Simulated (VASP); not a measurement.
# TaO4 (Pm-3m) in VASP: a series of runs

Runs on TaO4. Level: PBE. Tasks: single point.

Program: VASP 6.6.1. These are calculated values, not measurements. Logs are shortened: lines on timing, memory, paths and dates and some standing lists are left out, and cuts for length are marked.

### Step 1. The cell of the first run

It takes space group Pm-3m (No. 221, cubic). The conventional cell has a = 3.951 Å, b = 3.951 Å, c = 3.951 Å, α = 90.00°, β = 90.00°, γ = 90.00°. Ta (site symmetry m-3m) has 6 O at 1.98 Å within 2.6 Å. O (site symmetry m-3m) has 12 O at 2.79 Å and 8 Ta at 3.42 Å within 3.7 Å. Within 2.6 Å of O (site symmetry 4/mmm) lie 2 Ta at 1.98 Å.

The cell was generated, and may not be a known phase.

### Step 2. Single point, PBE

INCAR reads:

```
SYSTEM = TaO4
  PREC = Accurate
  ENCUT = 600
  EDIFF = 1E-6
  ISMEAR = 0
  SIGMA = 0.2
  LREAL = .FALSE.
  LASPH = .TRUE.
  NELM = 120
  ALGO = Normal
  ISIF = 2
  LWAVE = .FALSE.
  LCHARG = .FALSE.
  GGA = PE
  NBANDS = 26
  GGA_COMPAT = .FALSE.
```

KPOINTS reads:

```
regular mesh
0
G
  4 4 4
  0 0 0
```

POSCAR reads:

```
TaO4
1.0
    3.9505837217      0.0000000000      0.0000000000
    0.0000000000      3.9505837217      0.0000000000
    0.0000000000      0.0000000000      3.9505837217
Ta O
1 4
Direct
    0.5000000000      0.5000000000      0.5000000000
    0.0000000000      0.0000000000      0.0000000000
    0.5000000000      0.5000000000      0.0000000000
    0.5000000000      0.0000000000      0.5000000000
    0.0000000000      0.5000000000      0.5000000000
```

Potentials or basis: VASP PAW PBE potentials, release 64 (Ta_pv, O).

The run is started by

```console
> cat potpaw_PBE.64/Ta_pv/POTCAR potpaw_PBE.64/O/POTCAR > POTCAR
> mpirun -np 1 vasp_std > vasp.out
```

OUTCAR:

```text
SYSTEM = TaO4
   PREC = Accurate
   ENCUT = 600
   EDIFF = 1E-6
   ISMEAR = 0
   LREAL = .FALSE.
   LASPH = .TRUE.
   NELM = 120
   ISIF = 2
   GGA = PE

 ion  position               nearest neighbor table
   1  0.500  0.500  0.500-   3 1.98   4 1.98   5 1.98   3 1.98   4 1.98   5 1.98
   2  0.000  0.000  0.000-
   3  0.500  0.500  0.000-   1 1.98   1 1.98
   4  0.500  0.000  0.500-   1 1.98   1 1.98
   5  0.000  0.500  0.500-   1 1.98   1 1.98

  LATTYP: Found a simple cubic cell.
 ALAT       =     3.9505837217

  Lattice vectors:

 A1 = (   3.9505837217,   0.0000000000,   0.0000000000)
 A2 = (   0.0000000000,   3.9505837217,   0.0000000000)
 A3 = (   0.0000000000,   0.0000000000,   3.9505837217)

Analysis of symmetry for initial positions (statically):
=====================================================================
 Subroutine PRICEL returns:
 Original cell was already a primitive cell.

 Routine SETGRP: Setting up the symmetry group for a
 simple cubic supercell.

 Subroutine GETGRP returns: Found 48 space group operations
 (whereof 48 operations were pure point group operations)
 out of a pool of 48 trial point group operations.

The static configuration has the point symmetry O_h .

Analysis of symmetry for dynamics (positions and initial velocities):
=====================================================================
 Subroutine PRICEL returns:
 Original cell was already a primitive cell.

 Routine SETGRP: Setting up the symmetry group for a
 simple cubic supercell.

 Subroutine GETGRP returns: Found 48 space group operations
 (whereof 48 operations were pure point group operations)
 out of a pool of 48 trial point group operations.

The dynamic configuration has the point symmetry O_h .

 Subroutine INISYM returns: Found 48 space group operations
 (whereof 48 operations are pure point group operations),
 and found     1 'primitive' translations

----------------------------------------------------------------------------------------

                                     Primitive cell

  volume of cell :      61.6572

  direct lattice vectors                    reciprocal lattice vectors
     3.950583722  0.000000000  0.000000000     0.253127150  0.000000000  0.000000000
     0.000000000  3.950583722  0.000000000     0.000000000  0.253127150  0.000000000
     0.000000000  0.000000000  3.950583722     0.000000000  0.000000000  0.253127150

  length of vectors
     3.950583722  3.950583722  3.950583722     0.253127150  0.253127150  0.253127150

  position of ions in fractional coordinates (direct lattice)
     0.500000000  0.500000000  0.500000000
     0.000000000  0.000000000  0.000000000
     0.500000000  0.500000000  0.000000000
     0.500000000  0.000000000  0.500000000
     0.000000000  0.500000000  0.500000000

  ion indices of the primitive-cell ions
   primitive index   ion index
                 1           1
                 2           2
                 3           3
                 4           4
                 5           5

----------------------------------------------------------------------------------------

 KPOINTS: regular mesh

Automatic generation of k-mesh.
 Grid dimensions read from file:
 generate k-points for:    4    4    4

 Generating k-lattice:

  Cartesian coordinates                     Fractional coordinates (reciprocal lattice)
     0.063281788  0.000000000  0.000000000     0.250000000  0.000000000  0.000000000
     0.000000000  0.063281788  0.000000000     0.000000000  0.250000000  0.000000000
     0.000000000  0.000000000  0.063281788     0.000000000  0.000000000  0.250000000

  Length of vectors
     0.063281788  0.063281788  0.063281788

  Shift w.r.t. Gamma in fractional coordinates (k-lattice)
     0.000000000  0.000000000  0.000000000

 Subroutine IBZKPT returns following result:
 ===========================================

 Found     10 irreducible k-points:

 Following reciprocal coordinates:
            Coordinates               Weight
  0.000000  0.000000  0.000000      1.000000
  0.250000  0.000000  0.000000      6.000000
  0.500000  0.000000  0.000000      3.000000
  0.250000  0.250000  0.000000     12.000000
  0.500000  0.250000  0.000000     12.000000
  0.500000  0.500000  0.000000      3.000000
  0.250000  0.250000  0.250000      8.000000
  0.500000  0.250000  0.250000     12.000000
  0.500000  0.500000  0.250000      6.000000
  0.500000  0.500000  0.500000      1.000000
   k-points           NKPTS =     10   k-points in BZ     NKDIM =     10   number of bands    NBANDS=     26
   number of dos      NEDOS =    301   number of ions     NIONS =      5
   total plane-waves  NPLWV =  32768
   dimension x,y,z NGX =    32 NGY =   32 NGZ =   32
   dimension x,y,z NGXF=    64 NGYF=   64 NGZF=   64
   ions per type =               1   4
   NGX,Y,Z   is equivalent  to a cutoff of  13.47, 13.47, 13.47 a.u.
   NGXF,Y,Z  is equivalent  to a cutoff of  26.93, 26.93, 26.93 a.u.
 SYSTEM =  TaO4
   PREC   = accura    normal or accurate (medium, high low for compatibility)
   ISTART =      0    job   : 0-new  1-cont  2-samecut
   ICHARG =      2    charge: 1-file 2-atom 10-const
   ISPIN  =      1    spin polarized calculation?
   LNONCOLLINEAR =      F non collinear calculations
   LSORBIT =      F    spin-orbit coupling
   LASPH  =      T    aspherical Exc in radial PAW
   ENCUT  =  600.0 eV  44.10 Ry    6.64 a.u.   7.89  7.89  7.89*2*pi/ulx,y,z
   NELM   =    120;   NELMIN=  2; NELMDL= -5     # of ELM steps
   EDIFF  = 0.1E-05   stopping-criterion for ELM
   LREAL  =      F    real-space projection
   EDIFFG = 0.1E-04   stopping-criterion for IOM
   NSW    =      0    number of steps for IOM
   IBRION =     -1    ionic relax: 0-MD 1-quasi-New 2-CG
   NFREE  =      0    steps in history (QN), initial steepest desc. (CG)
   ISIF   =      2    stress and relaxation
   ISYM   =      2    0-nonsym 1-usesym 2-fastsym
   POTIM  = 0.5000    time-step for ionic-motion
   TEBEG  =    0.0;   TEEND  =   0.0 temperature during run
   PSTRESS=    0.0 pullay stress
   NELECT =      35.0000    total number of electrons
   NUPDOWN=      -1.0000    fix difference up-down
   EMIN   =  10.00;   EMAX   =-10.00  energy-range for DOS
   EFERMI =   0.00;   METHOD = LEGACY
   ISMEAR =     0;   SIGMA  =   0.20  broadening in eV -4-tet -1-fermi 0-gaus
   EFERMI_NEDOS =   21; number of points for ismear=-14 and -15
   IALGO  =     38    algorithm
   IMIX   =      4    mixing-type and parameters
     AMIX     =   0.40;   BMIX     =  1.00
     AMIX_MAG =   1.60;   BMIX_MAG =  1.00
  volume/ion in A,a.u.               =      12.33        83.22
  Fermi-wavevector in a.u.,A,eV,Ry     =   1.355511  2.561544 24.999466  1.837409
  Thomas-Fermi vector in A             =   2.482592
   LORBIT       =      0    0 simple, 1 ext, 2 COOP (PROOUT), +10 PAW based schemes
   GGA     = PE    functional components
   LHFCALC =     F    Hartree Fock is set to
   AEXX    =    0.0000 exact exchange contribution
   IVDW    =     0    specifies the selected vdW correction
   LEPSILON=     F    determine dielectric tensor
   LRPA    =     F    only Hartree local field effects (RPA)
 non-spin polarized calculation
 Gauss-broadening in eV      SIGMA  =   0.20
  energy-cutoff  :      600.00
  volume of cell :       61.66
 maximum number of plane-waves:      2103
 NGX is ok and might be reduce to    32

 number of electron      34.9999978 magnetization

 Free energy of the ion-electron system (eV)
  ---------------------------------------------------
  ext. energy  EPLUGINS =         0.00000000
  ---------------------------------------------------
  free energy    TOTEN  =       -36.74037147 eV

  energy without entropy =      -36.56016814  energy(sigma->0) =      -36.65026980

 E-fermi :   0.2545     XC(G=0): -10.4708

 val. band max:        0.2004977984   @ k =   0.5000   0.2500   0.0000
 cond. band min:       0.2675157841   @ k =   0.5000   0.5000   0.5000
 fundamental gap:      0.0670179857
 Fermi energy:         0.2545088241

 k-point     1 :       0.0000    0.0000    0.0000
  band No.  band energies     occupation
      1     -33.7237      2.00000
      2     -33.7237      2.00000
      3     -33.7237      2.00000
      4     -17.5436      2.00000
      5     -16.6926      2.00000
      6     -16.6926      2.00000
[... 18 lines left out ...]
     25       9.0471      0.00000
     26      13.7022      0.00000

 k-point     2 :       0.2500    0.0000    0.0000
  band No.  band energies     occupation
      1     -33.7746      2.00000
      2     -33.7219      2.00000
      3     -33.7219      2.00000
      4     -17.3114      2.00000
      5     -16.6844      2.00000
      6     -16.3420      2.00000
[... 18 lines left out ...]
     25      10.4195      0.00000
     26      13.7790      0.00000

 k-point     3 :       0.5000    0.0000    0.0000
  band No.  band energies     occupation
      1     -33.8245      2.00000
      2     -33.7201      2.00000
      3     -33.7201      2.00000
      4     -17.1404      2.00000
      5     -16.6762      2.00000
      6     -15.9323      2.00000
[... 18 lines left out ...]
     25      12.3375      0.00000
     26      13.1401      0.00000

 k-point     4 :       0.2500    0.2500    0.0000
  band No.  band energies     occupation
      1     -33.7728      2.00000
      2     -33.7724      2.00000
      3     -33.7201      2.00000
      4     -17.0736      2.00000
      5     -16.4217      2.00000
      6     -16.2230      2.00000
[... 18 lines left out ...]
     25      11.0391      0.00000
     26      14.2297      0.00000
[... 90 lines left out ...]
      1     -33.8204      2.00000
      2     -33.7689      2.00000
      3     -33.7685      2.00000
      4     -16.4601      2.00000
      5     -16.2015      2.00000
      6     -15.7572      2.00000
[... 18 lines left out ...]
     25      13.1578      0.00000
     26      13.6048      0.00000

 k-point     9 :       0.5000    0.5000    0.2500
  band No.  band energies     occupation
      1     -33.8184      2.00000
      2     -33.8184      2.00000
      3     -33.7668      2.00000
      4     -16.3193      2.00000
      5     -15.6639      2.00000
      6     -15.6639      2.00000
[... 18 lines left out ...]
     25      13.8936      0.00000
     26      13.8938      0.00000

 k-point    10 :       0.5000    0.5000    0.5000
  band No.  band energies     occupation
      1     -33.8163      2.00000
      2     -33.8163      2.00000
      3     -33.8163      2.00000
      4     -15.6496      2.00000
      5     -15.6496      2.00000
      6     -15.6496      2.00000
[... 18 lines left out ...]
     25      13.5520      0.00000
     26      13.5520      0.00000

------------------------ aborting loop because EDIFF is reached ----------------------------------------

  FORCE on cell =-STRESS in cart. coord.  units (eV):
  Direction    XX          YY          ZZ          XY          YZ          ZX
  --------------------------------------------------------------------------------------
  -------------------------------------------------------------------------------------
  Total        0.1500146      0.1500146      0.1500146      0.0000000      0.0000000      0.0000000
  in kB        3.8981668      3.8981668      3.8981668      0.0000000      0.0000000      0.0000000
  external PRESSURE =       3.8981668 kB  Pullay stress =       0.0000000 kB

 VOLUME and BASIS-vectors are now :
 -----------------------------------------------------------------------------
  energy-cutoff  :      600.00
  volume of cell :       61.66
      direct lattice vectors                 reciprocal lattice vectors
     3.950583722  0.000000000  0.000000000     0.253127150  0.000000000  0.000000000
     0.000000000  3.950583722  0.000000000     0.000000000  0.253127150  0.000000000
     0.000000000  0.000000000  3.950583722     0.000000000  0.000000000  0.253127150

 POSITION                                       TOTAL-FORCE (eV/Angst)
 -----------------------------------------------------------------------------------
      1.97529      1.97529      1.97529         0.000000      0.000000      0.000000
      0.00000      0.00000      0.00000         0.000000      0.000000      0.000000
      1.97529      1.97529      0.00000         0.000000      0.000000      0.000000
      1.97529      0.00000      1.97529         0.000000      0.000000      0.000000
      0.00000      1.97529      1.97529         0.000000      0.000000      0.000000
 -----------------------------------------------------------------------------------
    total drift:                                0.000000     -0.000000     -0.000000

  FREE ENERGIE OF THE ION-ELECTRON SYSTEM (eV)
  ---------------------------------------------------
  free  energy   TOTEN  =       -36.7403714725 eV

  energy  without entropy=      -36.5601681373  energy(sigma->0) =      -36.65026980
```

Run time: 47 s. Hardware: 1 thread of Intel Xeon 8481C, shared host; peak memory 0.18 GiB.

Results:

```
Free energy            : -36.7404 eV
Pressure               : 0.4 GPa
Band gap on the k mesh : zero (an odd number of electrons rules out a gap without spin polarisation)
```

Caveat: the k points lie up to 0.40 Å⁻¹ apart, too coarse for converged energies and pressures of a metal; spin-orbit coupling is left out, which moves the levels of the heavy elements; an odd number of electrons without spin polarisation forces a metal; a magnetic or distorted state may lie lower.

### Step 3. Single point, PBE

INCAR reads:

```
PREC     = Accurate       # precision mode
ENCUT    = 600            # plane-wave cutoff, eV
EDIFF    = 1E-6           # SCF threshold, eV
ISMEAR   = 0              # smearing method
SIGMA    = 0.2            # smearing width, eV
LREAL    = F              # projectors in reciprocal space
LASPH    = T              # aspherical terms in the spheres
NELM     = 120            # most SCF steps
ALGO     = Normal         # electronic algorithm
ISIF     = 2              # what is computed and relaxed
LWAVE    = F              # write WAVECAR
LCHARG   = F              # write CHGCAR
GGA      = PE             # functional
NBANDS   = 26             # bands
GGA_COMPAT= F
```

KPOINTS reads:

```
regular mesh
0
Gamma
  4 4 4
```

POSCAR reads:

```
TaO4
1.0
    3.9481874589      0.0000000000      0.0000000000
    0.0000000000      3.9481874589      0.0000000000
    0.0000000000      0.0000000000      3.9481874589
Ta O
1 4
Direct
    0.0000000000      0.0000000000      0.0000000000
    0.5000000000      0.0000000000      0.0000000000
    0.0000000000      0.5000000000      0.0000000000
    0.0000000000      0.0000000000      0.5000000000
    0.5000000000      0.5000000000      0.5000000000
```

Potentials or basis: VASP PAW PBE potentials, release 64 (Ta_pv, O).

The run is started by

```console
> cat potpaw_PBE.64/Ta_pv/POTCAR potpaw_PBE.64/O/POTCAR > POTCAR
> mpirun -np 1 vasp_std > vasp.out
```

It took 23 s on 1 thread of Intel Xeon 8481C, shared host; peak memory 0.18 GiB.

The run converged. Its results:

```yaml
Free_energy: -36.7395 eV
Pressure: 0.8 GPa
Band_gap_on_the_k_mesh: zero (an odd number of electrons rules out a gap without spin polarisation)
```

Levels at points of the mesh, in eV from the Fermi level:
```csv
k point,band 14,band 15,band 16,band 17,band 18,band 19,band 20,band 21
"(0.00, 0.00, 0.00)",-0.89,-0.89,-0.89,0.36,0.36,0.36,2.74,2.74
"(0.50, 0.00, 0.00)",-1.15,-0.76,-0.76,-0.72,-0.14,-0.14,2.82,5.38
"(0.50, 0.50, 0.00)",-2.26,-1.63,-0.61,0.06,0.26,0.26,5.41,5.41
"(0.50, 0.50, 0.50)",0.01,0.01,0.01,0.07,0.07,0.07,6.87,6.87
```

Caveat: the k points lie up to 0.40 Å⁻¹ apart, too coarse for converged energies and pressures of a metal; spin-orbit coupling is left out, which moves the levels of the heavy elements; an odd number of electrons without spin polarisation forces a metal; a magnetic or distorted state may lie lower.

The gap in the log of VASP goes by the Fermi energy; the results here count the filled bands.